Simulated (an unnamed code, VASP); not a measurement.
## Two plane-wave programs on AlRu

File INCAR:

```
ALGO = Normal ; DIPOL = 0.5 0.5 0.675
EDIFF = 1E-6 ; ENCUT = 400
GGA = PE ; GGA_COMPAT = F
IDIPOL = 3 ; ISIF = 2
ISMEAR = 1 ; LASPH = T
LCHARG = T ; LDIPOL = T
LELF = T ; LREAL = F
LVACPOTAV = T ; LVHAR = T
LWAVE = F ; NBANDS = 63
NELM = 120 ; NELMDL = -8
PREC = Accurate ; SIGMA = 0.1
```

File KPOINTS:

```
k-points
0
Gamma
  8 6 1
```

The input POSCAR:

```
AlRu
1.0
    4.3941958054      0.0000000000      0.0000000000
    0.0000000000      6.2143313050      0.0000000000
    0.0000000000      0.0000000000     24.8397471821
Ru Al
6 6
Direct
    0.5000000000      0.2198352619      0.5929810803
    0.5000000000      0.7402231938      0.5844086539
    0.0000000000      0.2244589038      0.6803809032
    0.0000000000      0.7214956423      0.6732431485
    0.5000000000      0.2234217545      0.7536648212
    0.5000000000      0.7200049884      0.7584385812
    0.0000000000     -0.0074492851      0.5979735835
    0.0000000000      0.4552087667      0.5970151254
    0.5000000000     -0.0405102191      0.6760048244
    0.5000000000      0.4844791388      0.6723719864
    1.0000000000     -0.0373144916      0.7591638190
    1.0000000000      0.4837292697      0.7588587980
```

Input for the unnamed code:

```yaml
crystal:
  lattice:
    - [4.3941958054, 0.0, 0.0]
    - [0.0, 6.214331305, 0.0]
    - [0.0, 0.0, 24.8397471821]
  atoms:
    - { symbol: Ru, position: [0.5, 0.2198352619, 0.5929810803] }
    - { symbol: Ru, position: [0.5, 0.7402231938, 0.5844086539] }
    - { symbol: Al, position: [0.0, -0.0074492851, 0.5979735835] }
    - { symbol: Al, position: [0.0, 0.4552087667, 0.5970151254] }
    - { symbol: Ru, position: [0.0, 0.2244589038, 0.6803809032] }
    - { symbol: Ru, position: [0.0, 0.7214956423, 0.6732431485] }
    - { symbol: Al, position: [0.5, -0.0405102191, 0.6760048244] }
    - { symbol: Al, position: [0.5, 0.4844791388, 0.6723719864] }
    - { symbol: Ru, position: [0.5, 0.2234217545, 0.7536648212] }
    - { symbol: Ru, position: [0.5, 0.7200049884, 0.7584385812] }
    - { symbol: Al, position: [1.0, -0.0373144916, 0.759163819] }
    - { symbol: Al, position: [1.0, 0.4837292697, 0.758858798] }
basis:
  ecutwfc: 420
kpoints:
  mp_grid: { grid: [8, 6, 1] }
hamiltonian:
  xc: pbe
  pseudopotentials: { kind: paw, paw: { folder: soft_1 } }
scf:
  occupations: { method: methfessel_paxton, width: 0.1 }
  n_extra_bands: 14
  max_iter: 160
output:
  forces: true
  eigenvalues: true
efield:
  axis: 3
  dipole_correction: true
```

Alike in both runs: task single point; functional PBE; k mesh 8 × 6 × 1; occupations methfessel-paxton of order 1, width 0.1 eV; no spin polarisation.

```csv
,VASP,unnamed code
version,VASP 6.6.1,unnamed code
potentials or method,"VASP PAW PBE potentials, release 64 (Ru_pv, Al), cutoff 400 eV","scalar-relativistic, plane waves, PAW"
valence electrons in the cell,102,114
```

|  | VASP | unnamed code | unnamed code less VASP |
| --- | --- | --- | --- |
| gap on the k mesh at the Fermi level (eV) | none | none | - |
| rms of the force components (eV/Å) | 0.377 | 0.377 | -0.0003 |

A gap of «none» marks a metal or a gap that the smearing closes. With one functional, cell and mesh, what is left measures potentials, basis and numerics. VASP's potentials hold 102 valence electrons a cell and the unnamed code's 114, so a difference there can come from the potentials and not from the codes.

How long it took:

- unnamed code: 7.5 s of wall time on 1 NVIDIA H100 GPU, with 2 threads of an AMD EPYC 7R13 (Zen 3).

Each time is that of a single run on a host shared with other jobs, which can slow it. A run may also have computed things that aren't shown. The unnamed code was a development build. These times show the scale of the cost.
